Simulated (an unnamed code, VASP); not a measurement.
# GaN in VASP and in the unnamed code

The input POSCAR:

```
GaN
1.0
    0.0000000000      2.1352350000      2.1352350000
    2.1352350000      0.0000000000      2.1352350000
    2.1352350000      2.1352350000      0.0000000000
Ga N
1 1
Direct
   -0.0146353914     -0.0146353914      0.0146353914
    0.5000000000      0.5000000000      0.5000000000
```

File INCAR.step1:

```
SYSTEM = GaN
PREC     = Accurate       ! precision mode
ENCUT    = 1460           ! plane-wave cutoff, eV
ISMEAR   = 0              ! smearing method
SIGMA    = 0.05           ! smearing width, eV
LREAL    = .False.        ! projectors in reciprocal space
LASPH    = .True.         ! aspherical terms in the spheres
NELM     = 120            ! most SCF steps
NBANDS   = 16             ! bands
GGA      = PE             ! functional
ALGO     = Normal         ! electronic algorithm
EDIFF    = 1E-5           ! SCF threshold, eV
LWAVE    = .True.         ! write WAVECAR
LCHARG   = .False.        ! write CHGCAR
GGA_COMPAT= .False.
```

The input INCAR.step2:

```
SYSTEM = GaN
PREC     = Accurate       ! precision mode
ENCUT    = 1460           ! plane-wave cutoff, eV
EDIFF    = 1E-6           ! SCF threshold, eV
ISMEAR   = 0              ! smearing method
SIGMA    = 0.05           ! smearing width, eV
LREAL    = .False.        ! projectors in reciprocal space
LASPH    = .True.         ! aspherical terms in the spheres
NELM     = 120            ! most SCF steps
ALGO     = Normal         ! electronic algorithm
ISIF     = 2              ! what is computed and relaxed
LWAVE    = .False.        ! write WAVECAR
LCHARG   = .False.        ! write CHGCAR
METAGGA  = R2SCAN         ! meta-GGA
LMIXTAU  = .True.       
NBANDS   = 16             ! bands
ISTART   = 1            
GGA_COMPAT= .False.
```

File KPOINTS:

```
Automatic mesh
0
Gamma
  12 12 12
  0 0 0
```

Input for the unnamed code:

```yaml
crystal:
  lattice:
    - [0.0, 2.135235, 2.135235]
    - [2.135235, 0.0, 2.135235]
    - [2.135235, 2.135235, 0.0]
  atoms:
    - { symbol: Ga, position: [-0.0146353914, -0.0146353914, 0.0146353914] }
    - { symbol: "N", position: [0.5, 0.5, 0.5] }
basis:
  ecutwfc: 500
kpoints:
  mp_grid: { grid: [12, 12, 12] }
hamiltonian:
  xc: r2scan
scf:
  occupations: { method: gaussian, width: 0.05 }
output:
  forces: true
  stress: true
  eigenvalues: true
```

Change from the starting cell: all Ga atoms moved +0.062 Å, as atom 1 towards its neighbour atom 2 (N) at 2.135 Å.

Alike in both runs: task single point; functional r2SCAN; k mesh 12 × 12 × 12; occupations gaussian, width 0.05 eV; no spin polarisation.

|  | VASP | unnamed code |
| --- | --- | --- |
| version | VASP 6.6.1 | unnamed code |
| potentials or method | VASP PAW PBE potentials, release 64 (Ga_d, N_h) | scalar-relativistic, plane waves, PAW |
| plane-wave cutoff (eV) | 1460 | 500 |
| valence electrons in the cell | 18 | 18 |

|  | VASP | unnamed code | unnamed code less VASP |
| --- | --- | --- | --- |
| gap on the k mesh at the Fermi level (eV) | 0.89 | 0.91 | +0.018 |
| least direct gap on the mesh (eV) | 2.90 | 2.88 | -0.026 |
| pressure (GPa) | -7.1 | -8.0 | -0.89 |
| traceless stress, the component that is largest in VASP (GPa) | 1.16 | 1.13 | -0.032 |
| rms of the force components (eV/Å) | 0.075 | 0.064 | -0.0107 |

VASP's potentials were made for PBE, not for r2SCAN. Atom by atom the forces differ by 0.011 eV/Å (rms over components). The functional is the same, so the differences come from potentials, cutoffs and numerics.

Cost of the runs:

|  | VASP | unnamed code |
| --- | --- | --- |
| wall time | not given | 8.3 s |
| run on | 1 core | 1 thread |
| processor | Intel Xeon Platinum 8259CL (Skylake/Cascade Lake) | Intel Xeon at 2.7 GHz |
| launch command | `mpirun -np 1 vasp_std > vasp.out` | `dft run input.yaml --threads 1 --pin off --max-ram 2560MiB --backend cpu --events-out ev --progress --plain --runs-dir out` |

Each run was timed once on a host shared with other jobs, which can slow it. A time includes anything else that the run computed. The unnamed code was a development build. These times show the scale of the cost.
